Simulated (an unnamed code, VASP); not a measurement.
## Two plane-wave programs on RuC4

```
Ru C
1.0
     2.74929    0.00000    0.00000
    -1.37465    2.38096    0.00000
     0.00000    0.00000    8.84030
Ru C
1 4
Direct
  0.00000 0.00000 0.00000
  0.33333 0.66667 0.86586
  0.33333 0.66667 0.37680
  0.66667 0.33333 0.13414
  0.66667 0.33333 0.62320
```

Change from the starting cell: species swapped into the Co4H type (P-3m1, No. 164).

Alike in both runs: task relaxation of cell and atoms; functional PBE; k mesh 6 × 6 × 2; occupations gaussian, width 0.1 eV; no spin polarisation.

|  | VASP | unnamed code |
| --- | --- | --- |
| version | VASP 6.6.1 | unnamed code |
| potentials or method | VASP PAW PBE potentials, release 64 (Ru_sv, C_h) | scalar-relativistic, plane waves, PAW |
| plane-wave cutoff (eV) | 1300 | 420 |
| valence electrons in the cell | 32 | 32 |

```tsv
	VASP	unnamed code	unnamed code less VASP
gap on the k mesh at the Fermi level, each at its own relaxed structure (eV)	none	none	-
relaxed volume (Å³/atom)	12.81	7.87	-4.944
relaxed length of the cell vector where the two differ most in proportion (Å)	12.037	6.186	-5.8513
```

A gap of «none» marks a metal or a gap that the smearing closes. One of these differences is far larger than is usual between the two programs; its cause wasn't traced.

The k mesh is coarse, so the values compare programs but aren't converged.

Cost of the runs:

|  | VASP | unnamed code |
| --- | --- | --- |
| wall time | not given | 43 s |
| run on | 1 core | 1 thread |
| processor | Intel Xeon Platinum 8488C (Sapphire Rapids) | Intel Xeon at 2.5 GHz (Skylake/Cascade Lake) |
| launch command | `mpirun -np 1 vasp_std > vasp.out` | `dft run input.yaml --threads 1 --pin off --max-ram 2560MiB --backend cpu --events-out ev --progress --plain --runs-dir out` |

Each run was timed once on a host shared with other jobs, which can slow it. The unnamed code's time covers its whole relaxation, of 15 steps. The unnamed code was a development build.
